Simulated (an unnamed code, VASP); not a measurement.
One calculation of Cs2Na, two programs

The input INCAR:

```
SYSTEM = Cs2Na
PREC = Accurate
ENCUT = 600
EDIFF = 1E-6
ISMEAR = 0
SIGMA = 0.1
LREAL = .FALSE.
LASPH = .TRUE.
NELM = 80
ALGO = Normal
ISIF = 3
LWAVE = .FALSE.
LCHARG = .FALSE.
GGA = PE
IBRION = 2
NSW = 90
EDIFFG = -0.04
```

KPOINTS

```
Automatic mesh
0
G
  6 6 6
  0 0 0
```

File POSCAR:

```
Cs2Na
1.0
   -2.2221373347      2.2221373347      5.4511806491
    2.2221373347     -2.2221373347      5.4511806491
    2.2221373347      2.2221373347     -5.4511806491
Cs Na
2 1
Direct
    0.6650000000      0.6650000000      0.0000000000
    0.3350000000      0.3350000000      0.0000000000
    0.0000000000      0.0000000000      0.0000000000
```

Input for the unnamed code:

```yaml
crystal:
  lattice:
    - [-2.2221373347, 2.2221373347, 5.4511806491]
    - [2.2221373347, -2.2221373347, 5.4511806491]
    - [2.2221373347, 2.2221373347, -5.4511806491]
  atoms:
    - { symbol: Cs, position: [0.665, 0.665, 0.0] }
    - { symbol: Cs, position: [0.335, 0.335, 0.0] }
    - { symbol: Na, position: [0.0, 0.0, 0.0] }
basis:
  ecutwfc: 420
kpoints:
  mp_grid: { grid: [6, 6, 6] }
hamiltonian:
  xc: pbe
scf:
  occupations: { method: gaussian, width: 0.1 }
  lower_state_search: "off"
output:
  forces: true
  stress: true
  eigenvalues: true
relax:
  adjacent_minimum: "off"
  f_tol: 0.04
  max_steps: 70
  cell: { stress_tol: 0.4 }
```

Alike in both runs: task relaxation of cell and atoms; functional PBE; k mesh 6 × 6 × 6; occupations gaussian, width 0.1 eV; no spin polarisation.

|  | VASP | unnamed code |
| --- | --- | --- |
| version | VASP 6.6.1 | unnamed code |
| potentials or method | VASP PAW PBE potentials, release 64 (Cs_sv, Na_pv), cutoff 600 eV | scalar-relativistic, plane waves, PAW |
| valence electrons in the cell | 25 | 27 |

The unnamed code gave:

| Property | Result |
| --- | --- |
| gap on the k mesh at the Fermi level, each at its own relaxed structure (eV) | none |
| relaxed volume (Å³/atom) | 84.14 |
| relaxed cell length with the largest relative difference (Å) | 8.910 |

What did VASP give for the same quantities?

gap on the k mesh at the Fermi level, each at its own relaxed structure (eV): none; relaxed volume (Å³/atom): 83.77; relaxed cell length with the largest relative difference (Å): 9.280.

A gap of «none» marks a metal or a gap that the smearing closes. VASP's potentials hold 25 valence electrons a cell and the unnamed code's 27, so a difference there can come from the potentials and not from the codes.

Neither program's run includes spin-orbit coupling. Noted on VASP's run: the volume moved by over 15 %.

Run times:

|  | unnamed code | VASP |
| --- | --- | --- |
| wall time | 87 s | not given |
| run on | 1 thread | 1 core |
| processor | Arm Neoverse V1 | AMD EPYC 9R45 (Zen 5) |
| launch command | `dft run input.yaml --threads 1 --pin off --max-ram 2560MiB --backend cpu --events-out ev --progress --plain --runs-dir out` | `mpirun -np 1 vasp_std > vasp.out` |

Each time is that of a single run on a host shared with other jobs, which can slow it. The unnamed code's time covers its whole relaxation, of 14 steps. The unnamed code was a development build. These times show the scale of the cost.
